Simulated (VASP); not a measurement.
# DyGaH4: single point with PBE

DyGaH4:

```
Dy Ga H
1.0
     0.00000    3.12106    3.12106
     3.12106    0.00000    3.12106
     3.12106    3.12106    0.00000
Dy Ga H
1 1 4
Direct
  0.00000 0.00000 0.00000
  0.75000 0.75000 0.75000
  0.37010 0.37010 0.37010
  0.88970 0.37010 0.37010
  0.37010 0.88970 0.37010
  0.37010 0.37010 0.88970
```

The cell was generated, and may not be a known phase.

| Item | Value |
| --- | --- |
| Program | VASP 6.6.1 |
| Task | single point |
| Functional | PBE |
| Potentials or basis | VASP PAW PBE potentials, release 64 (Dy, Ga_d, H) |
| Cutoff | 600 eV |
| k mesh | 10 × 10 × 10 |
| Occupations | gaussian, width 0.1 eV |
| Spin | no spin polarisation |

```json
{
 "Pressure": "-4.0 GPa",
 "Largest force": "0.052 eV/Å",
 "Band gap on the k mesh": "zero (an odd number of electrons rules out a gap without spin polarisation)"
}
```

Forces on the atoms (eV/Å):
```
Dy   0.000  0.000  0.000
Ga   0.000  0.000  0.000
H   -0.030 -0.030 -0.030
H   -0.030  0.030  0.030
H    0.030 -0.030  0.030
H    0.030  0.030 -0.030
```

Levels at points of the mesh, in eV from the Fermi level:
| k point | band 17 | band 18 | band 19 | band 20 | band 21 | band 22 |
| --- | --- | --- | --- | --- | --- | --- |
| (0.00, 0.00, 0.00) | -0.32 | 0.00 | 0.00 | 0.00 | 0.69 | 2.13 |
| (0.50, 0.00, 0.00) | -0.16 | -0.05 | -0.05 | 0.01 | 0.67 | 2.25 |
| (0.50, 0.50, 0.00) | -0.09 | -0.06 | -0.06 | 0.20 | 0.20 | 2.60 |

It took 3.3 min on 1 thread of Intel(R) Xeon(R) Processor (Emerald Rapids) (shared host), peak memory 0.29 GiB.

Caveat: the cell stands under tension; spin-orbit coupling is left out, which moves the levels of the heavy elements; an odd number of electrons without spin polarisation forces a metal; a magnetic or distorted state may lie lower; semilocal functionals describe open f shells poorly, which spoils levels, moments and volumes. Spin polarisation is off, so any magnetic state and its effect on volume and gap are missing.
